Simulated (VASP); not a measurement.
# TaS2 (v_f.a) in VASP: single point with PBEsol+D3(BJ)

Aim: the single point of TaS2 (v_f.a) with PBEsol+D3(BJ).

Program: VASP 6.6.1. These are calculated values, not measurements. Logs are shortened: lines on timing, memory, paths and dates and some standing lists are left out, and cuts for length are marked.

**1. The cell of the first run**

The cell holds a slab with vacuum, 3 atoms: a = 3.228 Å, b = 3.228 Å, c = 24.520 Å, α = 90.00°, β = 90.00°, γ = 120.00°.

**2. Single point, PBEsol+D3(BJ)**

Contents of INCAR:

```
SYSTEM = TaS2
ALGO = Normal
DIPOL = 0.5 0.5 0.379
EDIFF = 1E-6
ENCUT = 400
GGA = PS
GGA_COMPAT = .False.
IDIPOL = 3
ISIF = 2
ISMEAR = 0
IVDW = 12
LASPH = .True.
LCHARG = .False.
LDIPOL = .True.
LREAL = .False.
LWAVE = .False.
NBANDS = 18
NELM = 120
NELMDL = -8
PREC = Accurate
SIGMA = 0.04
```

Contents of KPOINTS:

```
k-points
0
Gamma
  12 12 1
  0 0 0
```

Contents of POSCAR:

```
TaS2
1.0
    3.2277827232      0.0000000000      0.0000000000
   -1.6138913616      2.7953418362      0.0000000000
    0.0000000000      0.0000000000     24.5200000000
S Ta
2 1
Direct
    0.6666666667      0.3333333333      0.3146499817
    0.6666666667      0.3333333333      0.4432044099
    0.3333333333      0.6666666667      0.3792494242
```

Potentials or basis: VASP PAW PBE potentials, release 64 (S, Ta_pv).

Launch:

```
> cat potpaw_PBE.64/S/POTCAR potpaw_PBE.64/Ta_pv/POTCAR > POTCAR
> mpirun -np 1 vasp_std > vasp.out
```

OUTCAR:

```text
SYSTEM = TaS2
   EDIFF = 1E-6
   ENCUT = 400
   GGA = PS
   ISIF = 2
   ISMEAR = 0
   IVDW = 12
   LASPH = .True.
   LREAL = .False.
   NELM = 120
   NELMDL = -8
   PREC = Accurate
 IVDW          = 12

 ion  position               nearest neighbor table
   1  0.667  0.333  0.315-   3 2.45   3 2.45   3 2.45
   2  0.667  0.333  0.443-   3 2.44   3 2.44   3 2.44
   3  0.333  0.667  0.379-   2 2.44   2 2.44   2 2.44   1 2.45   1 2.45   1 2.45

  LATTYP: Found a hexagonal cell.
 ALAT       =     3.2277827232
 C/A-ratio  =     7.5965460202

  Lattice vectors:

 A1 = (   3.2277827232,   0.0000000000,   0.0000000000)
 A2 = (  -1.6138913616,   2.7953418362,   0.0000000000)
 A3 = (   0.0000000000,   0.0000000000,  24.5200000000)

Analysis of symmetry for initial positions (statically):
=====================================================================
 Subroutine PRICEL returns:
 Original cell was already a primitive cell.

 Routine SETGRP: Setting up the symmetry group for a
 hexagonal supercell.

 Subroutine GETGRP returns: Found  6 space group operations
 (whereof  6 operations were pure point group operations)
 out of a pool of 24 trial point group operations.

The static configuration has the point symmetry C_3v.

Analysis of symmetry for dynamics (positions and initial velocities):
=====================================================================
 Subroutine PRICEL returns:
 Original cell was already a primitive cell.

 Routine SETGRP: Setting up the symmetry group for a
 hexagonal supercell.

 Subroutine GETGRP returns: Found  6 space group operations
 (whereof  6 operations were pure point group operations)
 out of a pool of 24 trial point group operations.

The dynamic configuration has the point symmetry C_3v.

 Subroutine INISYM returns: Found  6 space group operations
 (whereof  6 operations are pure point group operations),
 and found     1 'primitive' translations

----------------------------------------------------------------------------------------

                                     Primitive cell

  volume of cell :     221.2380

  direct lattice vectors                    reciprocal lattice vectors
     3.227782723  0.000000000  0.000000000     0.309810197  0.178869000  0.000000000
    -1.613891362  2.795341836  0.000000000     0.000000000  0.357738001  0.000000000
     0.000000000  0.000000000 24.520000000     0.000000000  0.000000000  0.040783034

  length of vectors
     3.227782723  3.227782723 24.520000000     0.357738001  0.357738001  0.040783034

  position of ions in fractional coordinates (direct lattice)
     0.666666667  0.333333333  0.314649982
     0.666666667  0.333333333  0.443204410
     0.333333333  0.666666667  0.379249424

  ion indices of the primitive-cell ions
   primitive index   ion index
                 1           1
                 2           2
                 3           3

----------------------------------------------------------------------------------------

 KPOINTS: k-points

Automatic generation of k-mesh.
 Grid dimensions read from file:
 generate k-points for:   12   12    1

 Generating k-lattice:

  Cartesian coordinates                     Fractional coordinates (reciprocal lattice)
     0.025817516  0.014905750  0.000000000     0.083333333  0.000000000  0.000000000
     0.000000000  0.029811500  0.000000000     0.000000000  0.083333333  0.000000000
     0.000000000  0.000000000  0.040783034     0.000000000  0.000000000  1.000000000

  Length of vectors
     0.029811500  0.029811500  0.040783034

  Shift w.r.t. Gamma in fractional coordinates (k-lattice)
     0.000000000  0.000000000  0.000000000

 Subroutine IBZKPT returns following result:
 ===========================================

 Found     19 irreducible k-points:

 Following reciprocal coordinates:
            Coordinates               Weight
  0.000000  0.000000  0.000000      1.000000
  0.083333  0.000000  0.000000      6.000000
  0.166667 -0.000000  0.000000      6.000000
  0.250000  0.000000  0.000000      6.000000
  0.333333 -0.000000  0.000000      6.000000
  0.416667 -0.000000  0.000000      6.000000
[... 11 lines left out ...]
  0.333333  0.250000  0.000000     12.000000
  0.333333  0.333333  0.000000      2.000000
   k-points           NKPTS =     19   k-points in BZ     NKDIM =     19   number of bands    NBANDS=     18
   number of dos      NEDOS =    301   number of ions     NIONS =      3
   total plane-waves  NPLWV =  92160
   dimension x,y,z NGX =    24 NGY =   24 NGZ =  160
   dimension x,y,z NGXF=    48 NGYF=   48 NGZF=  320
   ions per type =               2   1
   NGX,Y,Z   is equivalent  to a cutoff of  12.36, 12.36, 10.85 a.u.
   NGXF,Y,Z  is equivalent  to a cutoff of  24.72, 24.72, 21.70 a.u.
 SYSTEM =  TaS2
   PREC   = accura    normal or accurate (medium, high low for compatibility)
   ISTART =      0    job   : 0-new  1-cont  2-samecut
   ICHARG =      2    charge: 1-file 2-atom 10-const
   ISPIN  =      1    spin polarized calculation?
   LNONCOLLINEAR =      F non collinear calculations
   LSORBIT =      F    spin-orbit coupling
   LASPH  =      T    aspherical Exc in radial PAW
   ENCUT  =  400.0 eV  29.40 Ry    5.42 a.u.   5.26  5.26 39.99*2*pi/ulx,y,z
   NELM   =    120;   NELMIN=  2; NELMDL= -8     # of ELM steps
   EDIFF  = 0.1E-05   stopping-criterion for ELM
   LREAL  =      F    real-space projection
   EDIFFG = 0.1E-04   stopping-criterion for IOM
   NSW    =      0    number of steps for IOM
   IBRION =     -1    ionic relax: 0-MD 1-quasi-New 2-CG
   NFREE  =      0    steps in history (QN), initial steepest desc. (CG)
   ISIF   =      2    stress and relaxation
   ISYM   =      2    0-nonsym 1-usesym 2-fastsym
   POTIM  = 0.5000    time-step for ionic-motion
   TEBEG  =    0.0;   TEEND  =   0.0 temperature during run
   PSTRESS=    0.0 pullay stress
   NELECT =      23.0000    total number of electrons
   NUPDOWN=      -1.0000    fix difference up-down
   EMIN   =  10.00;   EMAX   =-10.00  energy-range for DOS
   EFERMI =   0.00;   METHOD = LEGACY
   ISMEAR =     0;   SIGMA  =   0.04  broadening in eV -4-tet -1-fermi 0-gaus
   EFERMI_NEDOS =   21; number of points for ismear=-14 and -15
   IALGO  =     38    algorithm
   IMIX   =      4    mixing-type and parameters
     AMIX     =   0.40;   BMIX     =  1.00
     AMIX_MAG =   1.60;   BMIX_MAG =  1.00
  volume/ion in A,a.u.               =      73.75       497.66
  Fermi-wavevector in a.u.,A,eV,Ry     =   0.769776  1.454665  8.062196  0.592555
  Thomas-Fermi vector in A             =   1.870837
   LORBIT       =      0    0 simple, 1 ext, 2 COOP (PROOUT), +10 PAW based schemes
   GGA     = PS    functional components
   LHFCALC =     F    Hartree Fock is set to
   AEXX    =    0.0000 exact exchange contribution
   IVDW    =    12    specifies the selected vdW correction
   LEPSILON=     F    determine dielectric tensor
   LRPA    =     F    only Hartree local field effects (RPA)
 non-spin polarized calculation
 Gauss-broadening in eV      SIGMA  =   0.04
  energy-cutoff  :      400.00
  volume of cell :      221.24
 maximum number of plane-waves:      4042
 NGX is ok and might be reduce to    24
   NGX = 11   NGY = 11   NGZ = 79

 dipolmoment           0.000000      0.000000      0.000161 electrons x Angstroem

 number of electron      23.0000003 magnetization

 dipolmoment           0.000000      0.000000     -0.001905 electrons x Angstroem

 Free energy of the ion-electron system (eV)
  ---------------------------------------------------
  ext. energy  EPLUGINS =         0.00000000
  ---------------------------------------------------
  free energy    TOTEN  =       -24.54853741 eV

  energy without entropy =      -24.54649204  energy(sigma->0) =      -24.54751473

 E-fermi :  -3.2079     XC(G=0):  -3.0974

 val. band max:       -3.2365632051   @ k =   0.1667   0.1667   0.0000
 cond. band min:      -3.0691656383   @ k =   0.3333   0.1667   0.0000
 fundamental gap:      0.1673975668
 Fermi energy:        -3.2079118843

 k-point     1 :       0.0000    0.0000    0.0000
  band No.  band energies     occupation
      1     -37.4220      2.00000
      2     -37.2262      2.00000
      3     -37.2262      2.00000
      4     -17.4148      2.00000
      5     -15.7788      2.00000
      6      -9.0367      2.00000
[... 10 lines left out ...]
     17       1.9586      0.00000
     18       2.4875      0.00000

 k-point     2 :       0.0833    0.0000    0.0000
  band No.  band energies     occupation
      1     -37.4164      2.00000
      2     -37.2557      2.00000
      3     -37.2329      2.00000
      4     -17.3015      2.00000
      5     -15.7430      2.00000
      6      -8.9004      2.00000
[... 10 lines left out ...]
     17       2.3625      0.00000
     18       2.6265      0.00000

 k-point     3 :       0.1667   -0.0000    0.0000
  band No.  band energies     occupation
      1     -37.4010      2.00000
      2     -37.3351      2.00000
      3     -37.2510      2.00000
      4     -16.9804      2.00000
      5     -15.6416      2.00000
      6      -8.5317      2.00000
[... 10 lines left out ...]
     17       2.9171      0.00000
     18       3.0212      0.00000

 k-point     4 :       0.2500    0.0000    0.0000
  band No.  band energies     occupation
      1     -37.4418      2.00000
      2     -37.3800      2.00000
      3     -37.2755      2.00000
      4     -16.5081      2.00000
      5     -15.4932      2.00000
      6      -8.1474      2.00000
[... 10 lines left out ...]
     17       3.4815      0.00000
     18       3.6240      0.00000

 k-point     5 :       0.3333   -0.0000    0.0000
  band No.  band energies     occupation
      1     -37.5463      2.00000
      2     -37.3588      2.00000
      3     -37.3000      2.00000
      4     -15.9809      2.00000
      5     -15.3308      2.00000
      6      -8.4373      2.00000
[... 10 lines left out ...]
     17       3.8019      0.00000
     18       4.2939      0.00000

 k-point     6 :       0.4167   -0.0000    0.0000
  band No.  band energies     occupation
      1     -37.6215      2.00000
      2     -37.3433      2.00000
      3     -37.3178      2.00000
      4     -15.5435      2.00000
      5     -15.2004      2.00000
      6      -8.9413      2.00000
[... 10 lines left out ...]
     17       3.1274      0.00000
     18       4.7037      0.00000

 k-point     7 :       0.5000    0.0000    0.0000
  band No.  band energies     occupation
      1     -37.6487      2.00000
      2     -37.3375      2.00000
      3     -37.3243      2.00000
      4     -15.3688      2.00000
      5     -15.1489      2.00000
      6      -9.1456      2.00000
[... 10 lines left out ...]
     17       2.5201      0.00000
     18       4.8449      0.00000

 k-point     8 :       0.0833    0.0833    0.0000
  band No.  band energies     occupation
      1     -37.4059      2.00000
      2     -37.3086      2.00000
      3     -37.2467      2.00000
      4     -17.0842      2.00000
      5     -15.6743      2.00000
      6      -8.6446      2.00000
[... 10 lines left out ...]
     17       2.7849      0.00000
     18       2.8943      0.00000
[... 124 lines left out ...]
     17       4.4402      0.00000
     18       4.7495      0.00000

 k-point    15 :       0.3333    0.1667    0.0000
  band No.  band energies     occupation
      1     -37.5963      2.00000
      2     -37.3794      2.00000
      3     -37.3376      2.00000
      4     -15.3860      2.00000
      5     -15.1306      2.00000
      6      -8.6086      2.00000
[... 10 lines left out ...]
     17       3.6345      0.00000
     18       5.2891      0.00000

 k-point    16 :       0.4167    0.1667    0.0000
  band No.  band energies     occupation
      1     -37.6144      2.00000
      2     -37.3909      2.00000
      3     -37.3327      2.00000
      4     -15.2335      2.00000
      5     -15.0795      2.00000
      6      -8.7386      2.00000
[... 10 lines left out ...]
     17       3.0669      0.00000
     18       5.7888      0.00000

 k-point    17 :       0.2500    0.2500    0.0000
  band No.  band energies     occupation
      1     -37.5714      2.00000
      2     -37.4052      2.00000
      3     -37.3376      2.00000
      4     -15.3916      2.00000
      5     -15.1244      2.00000
      6      -8.3538      2.00000
[... 10 lines left out ...]
     17       4.1996      0.00000
     18       5.1629      0.00000

 k-point    18 :       0.3333    0.2500    0.0000
  band No.  band energies     occupation
      1     -37.5764      2.00000
      2     -37.4475      2.00000
      3     -37.3298      2.00000
      4     -15.1561      2.00000
      5     -15.0362      2.00000
      6      -8.3235      2.00000
[... 10 lines left out ...]
     17       3.7305      0.00000
     18       5.0346      0.00000

 k-point    19 :       0.3333    0.3333    0.0000
  band No.  band energies     occupation
      1     -37.5443      2.00000
      2     -37.4973      2.00000
      3     -37.3270      2.00000
      4     -15.0742      2.00000
      5     -14.9946      2.00000
      6      -8.3836      2.00000
[... 10 lines left out ...]
     17       3.9946      0.00000
     18       4.4583      0.00000

------------------------ aborting loop because EDIFF is reached ----------------------------------------

 vacuum level on the upper side and lower side of the slab       (xc-potential included)        -0.026         0.011

 Edisp (eV)   -0.73672

 E8    (eV) :    -0.5016

  FORCE on cell =-STRESS in cart. coord.  units (eV):
  Direction    XX          YY          ZZ          XY          YZ          ZX
  --------------------------------------------------------------------------------------
  -------------------------------------------------------------------------------------
  Total       1.50115     1.50115     0.13034     0.00000    -0.00000     0.00000
  in kB      10.87111    10.87111     0.94393     0.00000    -0.00000     0.00000
  external pressure =        7.56 kB  Pullay stress =        0.00 kB

 VOLUME and BASIS-vectors are now :
 -----------------------------------------------------------------------------
  energy-cutoff  :      400.00
  volume of cell :      221.24
      direct lattice vectors                 reciprocal lattice vectors
     3.227782723  0.000000000  0.000000000     0.309810197  0.178869000  0.000000000
    -1.613891362  2.795341836  0.000000000     0.000000000  0.357738001  0.000000000
     0.000000000  0.000000000 24.520000000     0.000000000  0.000000000  0.040783034

 POSITION                                       TOTAL-FORCE (eV/Angst)
 -----------------------------------------------------------------------------------
      1.61389      0.93178      7.71522        -0.000000      0.000000      0.052349
      1.61389      0.93178     10.86737        -0.000000     -0.000000      0.153139
     -0.00000      1.86356      9.29920         0.000000     -0.000000     -0.205488
 -----------------------------------------------------------------------------------
    total drift:                               -0.000000      0.000000     -0.000004

  FREE ENERGIE OF THE ION-ELECTRON SYSTEM (eV)
  ---------------------------------------------------
  free  energy   TOTEN  =       -25.2852623479 eV

  energy  without entropy=      -25.2832169789  energy(sigma->0) =      -25.28423966

 vacuum level on the upper side and lower side of the slab         2.668         2.720
```

Run time: 2.4 min. Hardware: 1 thread of Intel Xeon 8259CL, shared host; peak memory 0.3 GiB.

What came out:

| Item | Value |
| --- | --- |
| Free energy | -25.2853 eV |
| Largest force | 0.205 eV/Å |
| Dispersion energy per atom | -0.246 eV |

Forces on the atoms (eV/Å):
```
S    0.000  0.000  0.052
S    0.000  0.000  0.153
Ta   0.000  0.000 -0.205
```

Levels at points of the mesh, in eV from the Fermi level:
| k point | band 8 | band 9 | band 10 | band 11 | band 12 | band 13 | band 14 | band 15 |
| --- | --- | --- | --- | --- | --- | --- | --- | --- |
| (0.00, 0.00, 0.00) | -2.19 | -1.70 | -0.98 | -0.98 | 0.87 | 3.62 | 3.62 | 3.67 |
| (0.50, 0.00, 0.00) | -3.87 | -2.79 | -1.66 | -0.91 | -0.26 | 4.20 | 4.48 | 4.67 |

Caveat: the PAW data sets were made with another functional, which shifts forces and pressure a little; spin-orbit coupling is left out, which moves the levels of the heavy elements.
